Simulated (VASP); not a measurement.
# NaTlS2 (P1) in VASP: single point with PBEsol

Aim: the single point of NaTlS2 with PBEsol.

Everything below comes from runs of VASP 6.6.1. Logs are shortened: lines on timing, memory, paths and dates and some standing lists are left out, and cuts for length are marked.

### Step 1. The cell of the first run

The typed cell holds 4 atoms: a = 7.762 Å, b = 7.762 Å, c = 7.762 Å, α = 31.54°, β = 31.54°, γ = 31.54°.

### Step 2. Single point, PBEsol

The input, INCAR:

```
ALGO = Normal
EDIFF = 1E-6
ENCUT = 400
GGA = PS
GGA_COMPAT = F
ISIF = 2
ISMEAR = -1
LASPH = T
LCHARG = F
LREAL = F
LWAVE = F
NBANDS = 24
NELM = 120
PREC = Accurate
SIGMA = 0.026
```

The input, KPOINTS:

```
k-points
0
Gamma
  4 4 4
```

The input, POSCAR:

```
NaTlS2
1.0
    2.1095690000      1.2179600000      7.3696620000
   -2.1095690000      1.2179600000      7.3696620000
    0.0000000000     -2.4359200000      7.3696620000
Na Tl S
1 1 2
Direct
    0.9665240162      0.0303223560      0.0157854147
    0.4993997476      0.4705165966      0.5091991160
    0.3287442724      0.4490532075      0.3798877708
    0.8386616564      0.8769291887      0.8988928313
```

Potentials or basis: VASP PAW PBE potentials, release 64 (Na_pv, Tl_d, S).

Started as:

```sh
> cat potpaw_PBE.64/Na_pv/POTCAR potpaw_PBE.64/Tl_d/POTCAR potpaw_PBE.64/S/POTCAR > POTCAR
> mpirun -np 1 vasp_std > vasp.out
```

OUTCAR:

```text
EDIFF = 1E-6
   ENCUT = 400
   GGA = PS
   ISIF = 2
   ISMEAR = -1
   LASPH = T
   LREAL = F
   NELM = 120
   PREC = Accurate

 ion  position               nearest neighbor table
   1  0.967  0.030  0.016-   3 2.54   3 2.72   3 2.73
   2  0.499  0.471  0.509-   3 2.39   4 2.54   4 2.60   4 2.77
   3  0.329  0.449  0.380-   2 2.39   1 2.54   1 2.72   1 2.73
   4  0.839  0.877  0.899-   2 2.54   2 2.60   2 2.77

  LATTYP: Found a trigonal (rhomboedric) cell.
 ALAT       =     7.7618055839
 COS(alpha) =     0.8522620921

  Lattice vectors:

 A1 = (   2.1095690000,   1.2179600000,   7.3696620000)
 A2 = (  -2.1095690000,   1.2179600000,   7.3696620000)
 A3 = (   0.0000000000,  -2.4359200000,   7.3696620000)

Analysis of symmetry for initial positions (statically):
=====================================================================
 Subroutine PRICEL returns:
 Original cell was already a primitive cell.

 Routine SETGRP: Setting up the symmetry group for a
 trigonal (rhombohedral) supercell.

 Subroutine GETGRP returns: Found  1 space group operations
 (whereof  1 operations were pure point group operations)
 out of a pool of 12 trial point group operations.

The static configuration has the point symmetry C_1 .

Analysis of symmetry for dynamics (positions and initial velocities):
=====================================================================
 Subroutine PRICEL returns:
 Original cell was already a primitive cell.

 Routine SETGRP: Setting up the symmetry group for a
 trigonal (rhombohedral) supercell.

 Subroutine GETGRP returns: Found  1 space group operations
 (whereof  1 operations were pure point group operations)
 out of a pool of 12 trial point group operations.

The dynamic configuration has the point symmetry C_1 .

 Subroutine INISYM returns: Found  1 space group operations
 (whereof  1 operations are pure point group operations),
 and found     1 'primitive' translations

----------------------------------------------------------------------------------------

                                     Primitive cell

  volume of cell :     113.6124

  direct lattice vectors                    reciprocal lattice vectors
     2.109569000  1.217960000  7.369662000     0.237015239  0.136840838  0.045230478
    -2.109569000  1.217960000  7.369662000    -0.237015239  0.136840838  0.045230478
     0.000000000 -2.435920000  7.369662000     0.000000000 -0.273681675  0.045230478

  length of vectors
     7.761805584  7.761805584  7.761805476     0.277394006  0.277394006  0.277394044

  position of ions in fractional coordinates (direct lattice)
     0.966524016  0.030322356  0.015785415
     0.499399748  0.470516597  0.509199116
     0.328744272  0.449053208  0.379887771
     0.838661656  0.876929189  0.898892831

  ion indices of the primitive-cell ions
   primitive index   ion index
                 1           1
                 2           2
                 3           3
                 4           4

----------------------------------------------------------------------------------------

 KPOINTS: k-points

Automatic generation of k-mesh.
 Grid dimensions read from file:
 generate k-points for:    4    4    4

 Generating k-lattice:

  Cartesian coordinates                     Fractional coordinates (reciprocal lattice)
     0.059253810  0.034210209  0.011307619     0.250000000 -0.000000000  0.000000000
    -0.059253810  0.034210209  0.011307619    -0.000000000  0.250000000  0.000000000
     0.000000000 -0.068420419  0.011307619     0.000000000  0.000000000  0.250000000

  Length of vectors
     0.069348501  0.069348501  0.069348511

  Shift w.r.t. Gamma in fractional coordinates (k-lattice)
     0.000000000  0.000000000  0.000000000

 Subroutine IBZKPT returns following result:
 ===========================================

 Found     36 irreducible k-points:

 Following reciprocal coordinates:
            Coordinates               Weight
  0.000000  0.000000  0.000000      1.000000
  0.250000  0.000000  0.000000      2.000000
  0.000000  0.250000  0.000000      2.000000
  0.000000  0.000000  0.250000      2.000000
  0.500000  0.000000  0.000000      1.000000
  0.000000  0.500000  0.000000      1.000000
[... 16 lines left out ...]
  0.250000  0.250000  0.250000      2.000000
  0.500000  0.250000  0.250000      2.000000
 [... further k-points ...]
   k-points           NKPTS =     36   k-points in BZ     NKDIM =     36   number of bands    NBANDS=     24
   number of dos      NEDOS =    301   number of ions     NIONS =      4
   total plane-waves  NPLWV = 157464
   dimension x,y,z NGX =    54 NGY =   54 NGZ =   54
   dimension x,y,z NGXF=   108 NGYF=  108 NGZF=  108
   ions per type =               1   1   2
   NGX,Y,Z   is equivalent  to a cutoff of  11.57, 11.57, 11.57 a.u.
   NGXF,Y,Z  is equivalent  to a cutoff of  23.13, 23.13, 23.13 a.u.
 SYSTEM =  unknown system
   PREC   = accura    normal or accurate (medium, high low for compatibility)
   ISTART =      0    job   : 0-new  1-cont  2-samecut
   ICHARG =      2    charge: 1-file 2-atom 10-const
   ISPIN  =      1    spin polarized calculation?
   LNONCOLLINEAR =      F non collinear calculations
   LSORBIT =      F    spin-orbit coupling
   LASPH  =      T    aspherical Exc in radial PAW
   ENCUT  =  400.0 eV  29.40 Ry    5.42 a.u.  12.66 12.66 12.66*2*pi/ulx,y,z
   NELM   =    120;   NELMIN=  2; NELMDL= -5     # of ELM steps
   EDIFF  = 0.1E-05   stopping-criterion for ELM
   LREAL  =      F    real-space projection
   EDIFFG = 0.1E-04   stopping-criterion for IOM
   NSW    =      0    number of steps for IOM
   IBRION =     -1    ionic relax: 0-MD 1-quasi-New 2-CG
   NFREE  =      0    steps in history (QN), initial steepest desc. (CG)
   ISIF   =      2    stress and relaxation
   ISYM   =      2    0-nonsym 1-usesym 2-fastsym
   POTIM  = 0.5000    time-step for ionic-motion
   TEBEG  =    0.0;   TEEND  =   0.0 temperature during run
   PSTRESS=    0.0 pullay stress
   NELECT =      32.0000    total number of electrons
   NUPDOWN=      -1.0000    fix difference up-down
   EMIN   =  10.00;   EMAX   =-10.00  energy-range for DOS
   EFERMI =   0.00;   METHOD = LEGACY
   ISMEAR =    -1;   SIGMA  =   0.03  broadening in eV -4-tet -1-fermi 0-gaus
   EFERMI_NEDOS =   21; number of points for ismear=-14 and -15
   IALGO  =     38    algorithm
   IMIX   =      4    mixing-type and parameters
     AMIX     =   0.40;   BMIX     =  1.00
     AMIX_MAG =   1.60;   BMIX_MAG =  1.00
  volume/ion in A,a.u.               =      28.40       191.67
  Fermi-wavevector in a.u.,A,eV,Ry     =   1.073123  2.027909 15.668383  1.151594
  Thomas-Fermi vector in A             =   2.208914
   LORBIT       =      0    0 simple, 1 ext, 2 COOP (PROOUT), +10 PAW based schemes
   GGA     = PS    functional components
   LHFCALC =     F    Hartree Fock is set to
   AEXX    =    0.0000 exact exchange contribution
   IVDW    =     0    specifies the selected vdW correction
   LEPSILON=     F    determine dielectric tensor
   LRPA    =     F    only Hartree local field effects (RPA)
 non-spin polarized calculation
  energy-cutoff  :      400.00
  volume of cell :      113.61
 maximum number of plane-waves:      2084
 NGX is ok and might be reduce to    54
   NGX = 25   NGY = 25   NGZ = 25

 number of electron      32.0000002 magnetization

 Free energy of the ion-electron system (eV)
  ---------------------------------------------------
  ext. energy  EPLUGINS =         0.00000000
  ---------------------------------------------------
  free energy    TOTEN  =       -14.42644930 eV

  energy without entropy =      -14.42196409  energy(sigma->0) =      -14.42420670

 E-fermi :   1.6878     XC(G=0):  -8.1766

 val. band max:        1.6869338723   @ k =   0.0000   0.0000   0.0000
 cond. band min:       1.6938698476   @ k =   0.2500   0.2500   0.2500
 fundamental gap:      0.0069359753
 Fermi energy:         1.6878145873

 k-point     1 :       0.0000    0.0000    0.0000
  band No.  band energies     occupation
      1     -20.4172      2.00000
      2     -20.4087      2.00000
      3     -20.4016      2.00000
      4     -11.3249      2.00000
      5     -10.4532      2.00000
      6      -9.5785      2.00000
[... 16 lines left out ...]
     23      10.3097      0.00000
     24      10.4440      0.00000

 k-point     2 :       0.2500    0.0000    0.0000
  band No.  band energies     occupation
      1     -20.4203      2.00000
      2     -20.4085      2.00000
      3     -20.4060      2.00000
      4     -11.2566      2.00000
      5     -10.4076      2.00000
      6      -9.5420      2.00000
[... 16 lines left out ...]
     23       9.5686      0.00000
     24      10.5242      0.00000

 k-point     3 :       0.0000    0.2500    0.0000
  band No.  band energies     occupation
      1     -20.4243      2.00000
      2     -20.4081      2.00000
      3     -20.4032      2.00000
      4     -11.2409      2.00000
      5     -10.4001      2.00000
      6      -9.4654      2.00000
[... 16 lines left out ...]
     23       9.5729      0.00000
     24      10.2521      0.00000

 k-point     4 :       0.0000    0.0000    0.2500
  band No.  band energies     occupation
      1     -20.4211      2.00000
      2     -20.4081      2.00000
      3     -20.4056      2.00000
      4     -11.2415      2.00000
      5     -10.4063      2.00000
      6      -9.4949      2.00000
[... 16 lines left out ...]
     23       9.5444      0.00000
     24      10.4213      0.00000

 k-point     5 :       0.5000    0.0000    0.0000
  band No.  band energies     occupation
      1     -20.4243      2.00000
      2     -20.4106      2.00000
      3     -20.4068      2.00000
      4     -11.2132      2.00000
      5     -10.3635      2.00000
      6      -9.5127      2.00000
[... 16 lines left out ...]
     23       9.1910      0.00000
     24      10.6641      0.00000

 k-point     6 :       0.0000    0.5000    0.0000
  band No.  band energies     occupation
      1     -20.4314      2.00000
      2     -20.4073      2.00000
      3     -20.4046      2.00000
      4     -11.1902      2.00000
      5     -10.3472      2.00000
      6      -9.4135      2.00000
[... 16 lines left out ...]
     23       9.2643      0.00000
     24      10.4467      0.00000
[... 379 lines left out ...]
 k-point    21 :       0.5000    0.0000    0.5000
  band No.  band energies     occupation
      1     -20.4314      2.00000
      2     -20.4074      2.00000
      3     -20.4047      2.00000
      4     -11.1903      2.00000
      5     -10.3456      2.00000
      6      -9.4135      2.00000
[... 16 lines left out ...]
     23       9.9743      0.00000
     24      11.5556      0.00000

 k-point    22 :       0.0000    0.5000    0.5000
  band No.  band energies     occupation
      1     -20.4243      2.00000
      2     -20.4107      2.00000
      3     -20.4069      2.00000
      4     -11.2148      2.00000
      5     -10.3636      2.00000
      6      -9.5128      2.00000
[... 16 lines left out ...]
     23       9.7336      0.00000
     24      11.7864      0.00000

 k-point    23 :       0.2500    0.2500    0.2500
  band No.  band energies     occupation
      1     -20.4173      2.00000
      2     -20.4087      2.00000
      3     -20.4017      2.00000
      4     -11.3216      2.00000
      5     -10.4482      2.00000
      6      -9.5782      2.00000
[... 16 lines left out ...]
     23      10.4625      0.00000
     24      10.6012      0.00000

 k-point    24 :       0.5000    0.2500    0.2500
  band No.  band energies     occupation
      1     -20.4203      2.00000
      2     -20.4085      2.00000
      3     -20.4060      2.00000
      4     -11.2541      2.00000
      5     -10.4032      2.00000
      6      -9.5419      2.00000
[... 16 lines left out ...]
     23       9.3657      0.00000
     24      10.1770      0.00000

 [... further k-points ...]

------------------------ aborting loop because EDIFF is reached ----------------------------------------

  FORCE on cell =-STRESS in cart. coord.  units (eV):
  Direction    XX          YY          ZZ          XY          YZ          ZX
  --------------------------------------------------------------------------------------
  -------------------------------------------------------------------------------------
  Total        0.5161123      0.2600673      0.3809928     -0.5374662     -0.0637924      0.7659422
  in kB        7.2782880      3.6675047      5.3728131     -7.5794226     -0.8996100     10.8014238
  external PRESSURE =       5.4395353 kB  Pullay stress =       0.0000000 kB

 VOLUME and BASIS-vectors are now :
 -----------------------------------------------------------------------------
  energy-cutoff  :      400.00
  volume of cell :      113.61
      direct lattice vectors                 reciprocal lattice vectors
     2.109569000  1.217960000  7.369662000     0.237015239  0.136840838  0.045230478
    -2.109569000  1.217960000  7.369662000    -0.237015239  0.136840838  0.045230478
     0.000000000 -2.435920000  7.369662000     0.000000000 -0.273681675  0.045230478

 POSITION                                       TOTAL-FORCE (eV/Angst)
 -----------------------------------------------------------------------------------
      1.97498      1.17567      7.46275        -0.376353      0.202322     -0.036575
      0.06093     -0.05905     10.90058        -0.306877     -0.117919     -0.376079
     -0.25380      0.02195      8.53175         0.347996     -0.219471     -0.168842
     -0.08073     -0.10011     19.26786         0.335234      0.135067      0.581495
 -----------------------------------------------------------------------------------
    total drift:                                0.000051     -0.000005     -0.000089

  FREE ENERGIE OF THE ION-ELECTRON SYSTEM (eV)
  ---------------------------------------------------
  free  energy   TOTEN  =       -14.4264493033 eV

  energy  without entropy=      -14.4219640888  energy(sigma->0) =      -14.42420670
```

Wall time 4.3 min (1 thread of Intel Xeon 8481C, shared host); peak memory 0.42 GiB.

Results:

```yaml
Free_energy: -14.4264 eV
Pressure: 0.5 GPa
Largest_force: 0.685 eV/Å
Band_gap_on_the_k_mesh: 0.02 eV (least direct gap 0.02 eV)
```

Forces on the atoms (eV/Å):
```
Na  -0.376  0.202 -0.037
Tl  -0.307 -0.118 -0.376
S    0.348 -0.219 -0.169
S    0.335  0.135  0.581
```

Stress tensor (GPa, compression positive):
```
 0.73 -0.76  1.08
-0.76  0.37 -0.09
 1.08 -0.09  0.54
```

Caveat: the k points lie up to 0.44 Å⁻¹ apart; the smearing spreads over this small gap; the atoms stand as in a frame of molecular dynamics; the PAW data sets were made with another functional, which shifts forces and pressure a little; spin-orbit coupling is left out, which moves the levels of the heavy elements. A k mesh can miss the band edges.
